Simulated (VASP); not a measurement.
# Cs in VASP: notebook

Aim: see how the results for Cs move with the level of theory and the settings. Levels: PBEsol, PBE. Tasks: single point.

All numbers are computed with VASP 6.6.1; they aren't measurements. Logs are shortened: lines on timing, memory, paths and dates and some standing lists are left out, and cuts for length are marked.

### 1 The cell of the first run

The cell holds a slab with vacuum, 3 atoms: a = 5.385 Å, b = 5.385 Å, c = 17.794 Å, α = 90.00°, β = 90.00°, γ = 120.00°.

### 2 Single point, PBEsol

File INCAR:

```
SYSTEM = Cs
ALGO     = Normal         ! electronic algorithm
DIPOL    = 0.5 0.5 0.500
EDIFF    = 1E-6           ! SCF threshold, eV
ENCUT    = 400            ! plane-wave cutoff, eV
GGA      = PS             ! functional
GGA_COMPAT= .FALSE.      
IDIPOL   = 3            
ISIF     = 2              ! what is computed and relaxed
ISMEAR   = -1             ! smearing method
LASPH    = .TRUE.         ! aspherical terms in the spheres
LCHARG   = .FALSE.        ! write CHGCAR
LDIPOL   = .TRUE.       
LREAL    = .FALSE.        ! projectors in reciprocal space
LWAVE    = .FALSE.        ! write WAVECAR
NBANDS   = 20             ! bands
NELM     = 120            ! most SCF steps
NELMDL   = -8           
PREC     = Accurate       ! precision mode
SIGMA    = 0.1            ! smearing width, eV
```

File KPOINTS:

```
k-points
0
G
  7 7 1
  0 0 0
```

File POSCAR:

```
Cs
1.0
    5.3854783536      0.0000000000      0.0000000000
   -2.6927391768      4.6639610658      0.0000000000
    0.0000000000      0.0000000000     17.7944000000
Cs
3
Direct
    0.1666666667      0.3333333333      0.2528871634
    0.5000000000      1.0000000000      0.4999999992
    0.8333333333      0.6666666667      0.7471128366
```

Potentials or basis: VASP PAW PBE potentials, release 64 (Cs_sv).

Launch:

```console
$ cat potpaw_PBE.64/Cs_sv/POTCAR > POTCAR
$ mpirun -np 1 vasp_std > vasp.out
```

OUTCAR:

```text
SYSTEM = Cs
   EDIFF = 1E-6
   ENCUT = 400
   GGA = PS
   ISIF = 2
   ISMEAR = -1
   LASPH = .TRUE.
   LREAL = .FALSE.
   NELM = 120
   NELMDL = -8
   PREC = Accurate

 ion  position               nearest neighbor table
   1  0.167  0.333  0.253-
   2  0.500  0.000  0.500-
   3  0.833  0.667  0.747-

  LATTYP: Found a hexagonal cell.
 ALAT       =     5.3854783536
 C/A-ratio  =     3.3041447447

  Lattice vectors:

 A1 = (   5.3854783536,   0.0000000000,   0.0000000000)
 A2 = (  -2.6927391768,   4.6639610658,   0.0000000000)
 A3 = (   0.0000000000,   0.0000000000,  17.7944000000)

Analysis of symmetry for initial positions (statically):
=====================================================================
 Subroutine PRICEL returns:
 Original cell was already a primitive cell.

 Routine SETGRP: Setting up the symmetry group for a
 hexagonal supercell.

 Subroutine GETGRP returns: Found 12 space group operations
 (whereof  4 operations were pure point group operations)
 out of a pool of 24 trial point group operations.

The static configuration has the point symmetry C_2h.
 The point group associated with its full space group is D_3d.

Analysis of symmetry for dynamics (positions and initial velocities):
=====================================================================
 Subroutine PRICEL returns:
 Original cell was already a primitive cell.

 Routine SETGRP: Setting up the symmetry group for a
 hexagonal supercell.

 Subroutine GETGRP returns: Found 12 space group operations
 (whereof  4 operations were pure point group operations)
 out of a pool of 24 trial point group operations.

The dynamic configuration has the point symmetry C_2h.
 The point group associated with its full space group is D_3d.

 Subroutine INISYM returns: Found 12 space group operations
 (whereof  4 operations are pure point group operations),
 and found     1 'primitive' translations

----------------------------------------------------------------------------------------

                                     Primitive cell

  volume of cell :     446.9537

  direct lattice vectors                    reciprocal lattice vectors
     5.385478354  0.000000000  0.000000000     0.185684527  0.107205012  0.000000000
    -2.692739177  4.663961066  0.000000000     0.000000000  0.214410023  0.000000000
     0.000000000  0.000000000 17.794400000     0.000000000  0.000000000  0.056197455

  length of vectors
     5.385478354  5.385478354 17.794400000     0.214410023  0.214410023  0.056197455

  position of ions in fractional coordinates (direct lattice)
     0.166666667  0.333333333  0.252887163
     0.500000000  0.000000000  0.499999999
     0.833333333  0.666666667  0.747112837

  ion indices of the primitive-cell ions
   primitive index   ion index
                 1           1
                 2           2
                 3           3

----------------------------------------------------------------------------------------

 KPOINTS: k-points

Automatic generation of k-mesh.
 Grid dimensions read from file:
 generate k-points for:    7    7    1

 Generating k-lattice:

  Cartesian coordinates                     Fractional coordinates (reciprocal lattice)
     0.026526361  0.015315002  0.000000000     0.142857143  0.000000000  0.000000000
     0.000000000  0.030630003  0.000000000     0.000000000  0.142857143  0.000000000
     0.000000000  0.000000000  0.056197455     0.000000000  0.000000000  1.000000000

  Length of vectors
     0.030630003  0.030630003  0.056197455

  Shift w.r.t. Gamma in fractional coordinates (k-lattice)
     0.000000000  0.000000000  0.000000000

 Subroutine IBZKPT returns following result:
 ===========================================

 Found      8 irreducible k-points:

 Following reciprocal coordinates:
            Coordinates               Weight
  0.000000  0.000000  0.000000      1.000000
  0.142857 -0.000000  0.000000      6.000000
  0.285714  0.000000  0.000000      6.000000
  0.428571 -0.000000  0.000000      6.000000
  0.142857  0.142857  0.000000      6.000000
  0.285714  0.142857  0.000000     12.000000
  0.428571  0.142857  0.000000      6.000000
  0.285714  0.285714  0.000000      6.000000
   k-points           NKPTS =      8   k-points in BZ     NKDIM =      8   number of bands    NBANDS=     20
   number of dos      NEDOS =    301   number of ions     NIONS =      3
   total plane-waves  NPLWV = 155520
   dimension x,y,z NGX =    36 NGY =   36 NGZ =  120
   dimension x,y,z NGXF=    72 NGYF=   72 NGZF=  240
   ions per type =               3
   NGX,Y,Z   is equivalent  to a cutoff of  11.11, 11.11, 11.21 a.u.
   NGXF,Y,Z  is equivalent  to a cutoff of  22.23, 22.23, 22.42 a.u.
 SYSTEM =  Cs
   PREC   = accura    normal or accurate (medium, high low for compatibility)
   ISTART =      0    job   : 0-new  1-cont  2-samecut
   ICHARG =      2    charge: 1-file 2-atom 10-const
   ISPIN  =      1    spin polarized calculation?
   LNONCOLLINEAR =      F non collinear calculations
   LSORBIT =      F    spin-orbit coupling
   LASPH  =      T    aspherical Exc in radial PAW
   ENCUT  =  400.0 eV  29.40 Ry    5.42 a.u.   8.78  8.78 29.02*2*pi/ulx,y,z
   NELM   =    120;   NELMIN=  2; NELMDL= -8     # of ELM steps
   EDIFF  = 0.1E-05   stopping-criterion for ELM
   LREAL  =      F    real-space projection
   EDIFFG = 0.1E-04   stopping-criterion for IOM
   NSW    =      0    number of steps for IOM
   IBRION =     -1    ionic relax: 0-MD 1-quasi-New 2-CG
   NFREE  =      0    steps in history (QN), initial steepest desc. (CG)
   ISIF   =      2    stress and relaxation
   ISYM   =      2    0-nonsym 1-usesym 2-fastsym
   POTIM  = 0.5000    time-step for ionic-motion
   TEBEG  =    0.0;   TEEND  =   0.0 temperature during run
   PSTRESS=    0.0 pullay stress
   NELECT =      27.0000    total number of electrons
   NUPDOWN=      -1.0000    fix difference up-down
   EMIN   =  10.00;   EMAX   =-10.00  energy-range for DOS
   EFERMI =   0.00;   METHOD = LEGACY
   ISMEAR =    -1;   SIGMA  =   0.10  broadening in eV -4-tet -1-fermi 0-gaus
   EFERMI_NEDOS =   21; number of points for ismear=-14 and -15
   IALGO  =     38    algorithm
   IMIX   =      4    mixing-type and parameters
     AMIX     =   0.40;   BMIX     =  1.00
     AMIX_MAG =   1.60;   BMIX_MAG =  1.00
  volume/ion in A,a.u.               =     148.98      1005.40
  Fermi-wavevector in a.u.,A,eV,Ry     =   0.642355  1.213875  5.614038  0.412620
  Thomas-Fermi vector in A             =   1.708998
   LORBIT       =      0    0 simple, 1 ext, 2 COOP (PROOUT), +10 PAW based schemes
   GGA     = PS    functional components
   LHFCALC =     F    Hartree Fock is set to
   AEXX    =    0.0000 exact exchange contribution
   IVDW    =     0    specifies the selected vdW correction
   LEPSILON=     F    determine dielectric tensor
   LRPA    =     F    only Hartree local field effects (RPA)
 non-spin polarized calculation
  energy-cutoff  :      400.00
  volume of cell :      446.95
 maximum number of plane-waves:      8134
 NGX is ok and might be reduce to    36

 number of electron      26.9999996 magnetization

 dipolmoment           0.000000      0.000000      0.000000 electrons x Angstroem

 Free energy of the ion-electron system (eV)
  ---------------------------------------------------
  ext. energy  EPLUGINS =         0.00000000
  ---------------------------------------------------
  free energy    TOTEN  =        -2.67786935 eV

  energy without entropy =       -2.55815979  energy(sigma->0) =       -2.61801457

 E-fermi :  -0.1461     XC(G=0):  -4.6458

 val. band max:       -0.1481584178   @ k =   0.1429   0.1429   0.0000
 cond. band min:      -0.1238489637   @ k =   0.2857   0.1429   0.0000
 fundamental gap:      0.0243094542
 Fermi energy:        -0.1460995256

 k-point     1 :       0.0000    0.0000    0.0000
  band No.  band energies     occupation
      1     -24.1360      2.00000
      2     -24.1360      2.00000
      3     -23.9291      2.00000
      4     -10.9562      2.00000
      5     -10.9441      2.00000
      6     -10.8533      2.00000
[... 12 lines left out ...]
     19       1.9178      0.00000
     20       2.2176      0.00000

 k-point     2 :       0.1429   -0.0000    0.0000
  band No.  band energies     occupation
      1     -24.1351      2.00000
      2     -24.1351      2.00000
      3     -23.9282      2.00000
      4     -10.9512      2.00000
      5     -10.9417      2.00000
      6     -10.8768      2.00000
[... 12 lines left out ...]
     19       1.8102      0.00000
     20       1.8673      0.00000

 k-point     3 :       0.2857    0.0000    0.0000
  band No.  band energies     occupation
      1     -24.1330      2.00000
      2     -24.1330      2.00000
      3     -23.9261      2.00000
      4     -10.9410      2.00000
      5     -10.9363      2.00000
      6     -10.9275      2.00000
[... 12 lines left out ...]
     19       1.3439      0.00000
     20       1.4311      0.00000

 k-point     4 :       0.4286   -0.0000    0.0000
  band No.  band energies     occupation
      1     -24.1314      2.00000
      2     -24.1313      2.00000
      3     -23.9244      2.00000
      4     -10.9688      2.00000
      5     -10.9654      2.00000
      6     -10.9347      2.00000
[... 12 lines left out ...]
     19       1.0709      0.00001
     20       1.3981      0.00000

 k-point     5 :       0.1429    0.1429    0.0000
  band No.  band energies     occupation
      1     -24.1336      2.00000
      2     -24.1336      2.00000
      3     -23.9267      2.00000
      4     -10.9433      2.00000
      5     -10.9378      2.00000
      6     -10.9108      2.00000
[... 12 lines left out ...]
     19       1.4884      0.00000
     20       1.4901      0.00000

 k-point     6 :       0.2857    0.1429    0.0000
  band No.  band energies     occupation
      1     -24.1317      2.00000
      2     -24.1317      2.00000
      3     -23.9248      2.00000
      4     -10.9506      2.00000
      5     -10.9473      2.00000
      6     -10.9341      2.00000
[... 12 lines left out ...]
     19       1.1623      0.00000
     20       1.3088      0.00000

 k-point     7 :       0.4286    0.1429    0.0000
  band No.  band energies     occupation
      1     -24.1309      2.00000
      2     -24.1309      2.00000
      3     -23.9240      2.00000
      4     -10.9670      2.00000
      5     -10.9638      2.00000
      6     -10.9324      2.00000
[... 12 lines left out ...]
     19       1.0813      0.00001
     20       1.3309      0.00000

 k-point     8 :       0.2857    0.2857    0.0000
  band No.  band energies     occupation
      1     -24.1307      2.00000
      2     -24.1307      2.00000
      3     -23.9238      2.00000
      4     -10.9509      2.00000
      5     -10.9482      2.00000
      6     -10.9296      2.00000
[... 12 lines left out ...]
     19       1.1207      0.00001
     20       1.2043      0.00000

------------------------ aborting loop because EDIFF is reached ----------------------------------------

 vacuum level on the upper side and lower side of the slab       (xc-potential included)        -1.980        -1.980

  FORCE on cell =-STRESS in cart. coord.  units (eV):
  Direction    XX          YY          ZZ          XY          YZ          ZX
  --------------------------------------------------------------------------------------
  -------------------------------------------------------------------------------------
  Total       -0.1675989     -0.1675989     -0.1555979      0.0000000      0.0000000     -0.0000000
  in kB       -0.6007853     -0.6007853     -0.5577656      0.0000000      0.0000000     -0.0000000
  external PRESSURE =      -0.5864454 kB  Pullay stress =       0.0000000 kB

 VOLUME and BASIS-vectors are now :
 -----------------------------------------------------------------------------
  energy-cutoff  :      400.00
  volume of cell :      446.95
      direct lattice vectors                 reciprocal lattice vectors
     5.385478354  0.000000000  0.000000000     0.185684527  0.107205012  0.000000000
    -2.692739177  4.663961066  0.000000000     0.000000000  0.214410023  0.000000000
     0.000000000  0.000000000 17.794400000     0.000000000  0.000000000  0.056197455

 POSITION                                       TOTAL-FORCE (eV/Angst)
 -----------------------------------------------------------------------------------
      0.00000      1.55465      4.49998        -0.000000      0.000000     -0.008612
      2.69274      0.00000      8.89720        -0.000000     -0.000000      0.000000
      2.69274      3.10931     13.29442         0.000000     -0.000000      0.008612
 -----------------------------------------------------------------------------------
    total drift:                               -0.000000      0.000000      0.000011

  FREE ENERGIE OF THE ION-ELECTRON SYSTEM (eV)
  ---------------------------------------------------
  free  energy   TOTEN  =        -2.6778693467 eV

  energy  without entropy=       -2.5581597869  energy(sigma->0) =       -2.61801457

 vacuum level on the upper side and lower side of the slab         0.164         0.164
```

Wall time 88 s (1 thread of Intel Xeon (Emerald Rapids), shared host); peak memory 0.35 GiB.

What came out:

| Quantity | Value |
| --- | --- |
| Free energy | -2.6779 eV |
| Largest force | 0.009 eV/Å |
| Band gap on the k mesh | zero (an odd number of electrons rules out a gap without spin polarisation) |

Forces on the atoms (eV/Å):
```
Cs   0.000  0.000 -0.009
Cs   0.000  0.000  0.000
Cs   0.000  0.000  0.009
```

Caveat: the PAW data sets were made with another functional, which shifts forces and pressure a little; spin-orbit coupling is left out, which moves the levels of the heavy elements.

### 3 Single point, PBE

This run uses another cell than the first one.

File INCAR:

```
SYSTEM = Cs
PREC = Accurate
ENCUT = 400
EDIFF = 1E-6
ISMEAR = -1
SIGMA = 0.1
LREAL = .False.
LASPH = .True.
NELM = 120
ALGO = Normal
ISIF = 2
LWAVE = .False.
LCHARG = .False.
LDIPOL = .True.
IDIPOL = 3
DIPOL = 0.5 0.5 0.500
GGA = PE
NBANDS = 20
GGA_COMPAT = .False.
NELMDL = -8
```

File KPOINTS:

```
Automatic mesh
0
Gamma
  7 7 1
  0 0 0
```

File POSCAR:

```
Cs
1.0
    5.3854783536      0.0000000000      0.0000000000
   -2.6927391768      4.6639610658      0.0000000000
    0.0000000000      0.0000000000     28.7944000000
Cs
3
Direct
    0.1666666667      0.3333333333      0.3439775157
    0.5000000000      1.0000000000      0.5000000115
    0.8333333333      0.6666666667      0.6560224723
```

Potentials or basis: VASP PAW PBE potentials, release 64 (Cs_sv).

Launch:

```console
$ cat potpaw_PBE.64/Cs_sv/POTCAR > POTCAR
$ mpirun -np 1 vasp_std > vasp.out
```

It took 3 min on 1 thread of Intel Xeon 8481C, shared host; peak memory 0.55 GiB.

The run converged. Its results:

| Quantity | Value |
| --- | --- |
| Free energy | -2.4180 eV |
| Band gap on the k mesh | zero (an odd number of electrons rules out a gap without spin polarisation) |

Levels at points of the mesh, in eV from the Fermi level:
```csv
k point,band 11,band 12,band 13,band 14,band 15,band 16,band 17,band 18
"(0.00, 0.00, 0.00)",-10.58,-10.58,-1.55,-1.13,-0.50,0.66,0.89,1.38
```

Caveat: spin-orbit coupling is left out, which moves the levels of the heavy elements.

The gap in the log of VASP goes by the Fermi energy; the results here count the filled bands.